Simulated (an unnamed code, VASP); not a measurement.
## MnO in VASP and in the unnamed code

```xyz
2
Lattice="0.0000 2.2239 2.2239 2.2239 0.0000 2.2239 2.2239 2.2239 0.0000" Properties=species:S:1:pos:R:3 pbc="T T T"
Mn    0.0000    0.0000    0.0000
O     2.2239    2.2239    2.2239
```

Alike in both runs: task relaxation of cell and atoms; functional HSE06; k mesh 5 × 5 × 5; occupations fermi-dirac, width 0.05 eV; collinear spin.

|  | VASP | unnamed code |
| --- | --- | --- |
| version | VASP 6.6.1 | unnamed code |
| potentials or method | VASP PAW PBE potentials, release 64 (Mn_pv, O) | unnamed-code PAW |
| plane-wave cutoff (eV) | 600 | 420 |
| valence electrons in the cell | 19 | 21 |

The unnamed code gave:

| Property | Result |
| --- | --- |
| gap on the k mesh at the Fermi level, each at its own relaxed structure (eV) | 1.44 |
| net moment per atom (μB) | 2.50 |
| size of the moment on the site where the two differ most (μB) | 4.31 |
| relaxed volume (Å³/atom) | 11.05 |
| relaxed length of the cell vector where the two differ most in proportion (Å) | 3.150 |

Q: Estimate VASP's values.

A: gap on the k mesh at the Fermi level, each at its own relaxed structure (eV): 1.43; net moment per atom (μB): 2.50; size of the moment on the site where the two differ most (μB): 4.59; relaxed volume (Å³/atom): 11.08; relaxed length of the cell vector where the two differ most in proportion (Å): 3.152.

Site moments also hang on the region over which each program counts them. VASP's potentials hold 19 valence electrons a cell and the unnamed code's 21, so a difference there can come from the potentials and not from the codes.

The k mesh is coarse, so the values compare programs but aren't converged. Noted on the unnamed code's run: the magnetic or orbital state may not be the lowest; odd divisions of the mesh miss points on the zone boundary, where band edges often lie, so the gap on the mesh can be too wide; the plane-wave basis is chosen anew once the cell has moved, so the energies of steps on either side of that aren't comparable.

How long it took:

|  | VASP | unnamed code |
| --- | --- | --- |
| wall time | not given | 50 s |
| run on | 4 cores (one MPI rank each) | 2 threads |
| processor | virtual AMD Turin | Arm Neoverse V1 |
| launch command | `mpirun -np 4 vasp_std > vasp.out` | `dft run input.yaml --threads 2 --pin off --max-ram 5632MiB --backend cpu --events-out ev --progress --plain --runs-dir out` |

Each time is that of a single run on a host shared with other jobs, which can slow it. The unnamed code's time covers its whole relaxation, of 4 steps. The unnamed code was a development build. These times show the scale of the cost.
